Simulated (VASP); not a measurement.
Input of a VASP 6.6.1 run:

File INCAR:

```
SYSTEM = TiSi
  ALGO = Normal
  EDIFF = 1E-6
  ENCUT = 520
  GGA = PE
  ISIF = 2
  ISMEAR = 0
  ISYM = 0
  LASPH = .TRUE.
  LCHARG = .TRUE.
  LELF = .TRUE.
  LREAL = Auto
  LVHAR = .TRUE.
  LWAVE = .FALSE.
  NBANDS = 78
  NELM = 100
  PREC = Accurate
  SIGMA = 0.1
```

Contents of KPOINTS:

```
k-points
0
G
  4 4 3
  0 0 0
```

The input POSCAR:

```
TiSi
1.0
   -4.2261817554      3.3905992509     -3.5289808097
    4.3656444203      3.5474398938      3.5533209915
    4.9234139734     -3.4206288434     -4.2460861978
Si Ti
8 8
Direct
    0.6030141506      0.0368538760      0.7360970502
    0.4396115792      0.6616959876      0.7930682103
    0.9247800503      0.5855900359      0.1972011071
    0.9662873117      0.9890790204      0.3429374722
    0.6576617146      0.3833605681      0.4063736905
    0.6991663704      0.7868478857      0.5521108442
    0.0209328834      0.3355868140      0.0132148668
    0.1843354638      0.7107453877      0.9562441519
    0.1119608311      0.7919037980      0.6099976398
    0.9895709488      0.2746017955      0.6509693380
    0.6613208204      0.4393469903      0.7691652613
    0.2348910707      0.4203184703      0.3949220105
    0.9626263996      0.9330948259      0.9801455332
    0.3890558908      0.9521219189      0.3543910944
    0.6343769166      0.0978356589      0.0983434521
    0.5119857718      0.5805353421      0.1393115607
```

Potentials or basis: VASP PAW PBE potentials, release 64 (Si, Ti_sv).

Run with:

```sh
$ cat potpaw_PBE.64/Si/POTCAR potpaw_PBE.64/Ti_sv/POTCAR > POTCAR
$ mpirun -np 1 vasp_std > vasp.out
```

Problem. What does it give for the pressure?

Solution. -0.1 GPa.

Problem. What does it give for the band gap on the k mesh?

Solution. Zero (band 64 reaches 9.21 eV, above the bottom of band 65 at 9.12 eV).

Forces in eV/Å, atoms in the order of the input:
```
Si  -0.006 -0.024 -0.012
Si  -0.021  0.012  0.002
Si   0.000 -0.018 -0.001
Si   0.026 -0.037 -0.006
Si  -0.029  0.040  0.003
Si   0.001  0.021  0.000
Si   0.007  0.028  0.010
Si   0.021 -0.009 -0.007
Ti   0.012 -0.015 -0.004
Ti  -0.030  0.013  0.033
Ti   0.005  0.027  0.028
Ti   0.017  0.026 -0.020
Ti   0.008 -0.035 -0.017
Ti  -0.025 -0.019  0.020
Ti   0.027 -0.014 -0.031
Ti  -0.012  0.003  0.003
```

The PBE single point behind this (16 atoms in its input) needed 17 min of wall time on one MPI rank of Intel Xeon Platinum 8259CL (Skylake/Cascade Lake). The host was shared with other jobs, which can slow a run.
